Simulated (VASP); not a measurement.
Write the native input for VASP 6.6.1 that does the following.

| Property | Result |
| --- | --- |
| Task | single point |
| Functional | PBE |
| Dispersion | D3(BJ) |
| Potentials or basis | VASP PAW PBE potentials, release 64 (Ga_d, N) |
| Cutoff | 520 eV |
| k mesh | 9 × 9 × 1 |
| Occupations | gaussian, width 0.05 eV |
| Spin | no spin polarisation |
| Dipole correction | yes |
| Further INCAR settings | ALGO = Normal; EDIFF = 1e-06; NBANDS = 26; NELMDL = -8 |

The structure of GaN lies in POSCAR:

```
GaN
1.0
    3.2065727982      0.0000000000      0.0000000000
   -1.6032863991      2.7769735023      0.0000000000
    0.0000000000      0.0000000000     17.5000000000
Ga N
2 2
Direct
    0.3333333333      0.6666666667      0.2571428571
    0.3333333333      0.6666666667      0.5257142857
    0.6666666667      0.3333333333      0.2571428571
    0.0000000000      1.0000000000      0.5257142857
```

The input as run:

INCAR

```
SYSTEM = GaN
  PREC = Accurate
  ENCUT = 520
  EDIFF = 1E-6
  ISMEAR = 0
  SIGMA = 0.05
  LREAL = .FALSE.
  LASPH = .TRUE.
  NELM = 120
  ALGO = Normal
  ISIF = 2
  LWAVE = .FALSE.
  LCHARG = .FALSE.
  LDIPOL = .TRUE.
  IDIPOL = 3
  DIPOL = 0.5 0.5 0.391
  GGA = PE
  IVDW = 12
  NBANDS = 26
  GGA_COMPAT = .FALSE.
  NELMDL = -8
```

KPOINTS

```
regular mesh
0
G
  9 9 1
  0 0 0
```

Potentials or basis: VASP PAW PBE potentials, release 64 (Ga_d, N).

Run with:

```console
$ cat potpaw_PBE.64/Ga_d/POTCAR potpaw_PBE.64/N/POTCAR > POTCAR
$ mpirun -np 1 vasp_std > vasp.out
```

It gave:

```yaml
Largest_force: 0.049 eV/Å
Band_gap_on_the_k_mesh: 1.94 eV (least direct gap 2.24 eV)
Dispersion_energy_per_atom: -0.108 eV
```

Wall time 73 s on 1 thread of Intel(R) Xeon(R) Processor (Emerald Rapids), with other jobs on the host, peak memory 0.27 GiB.
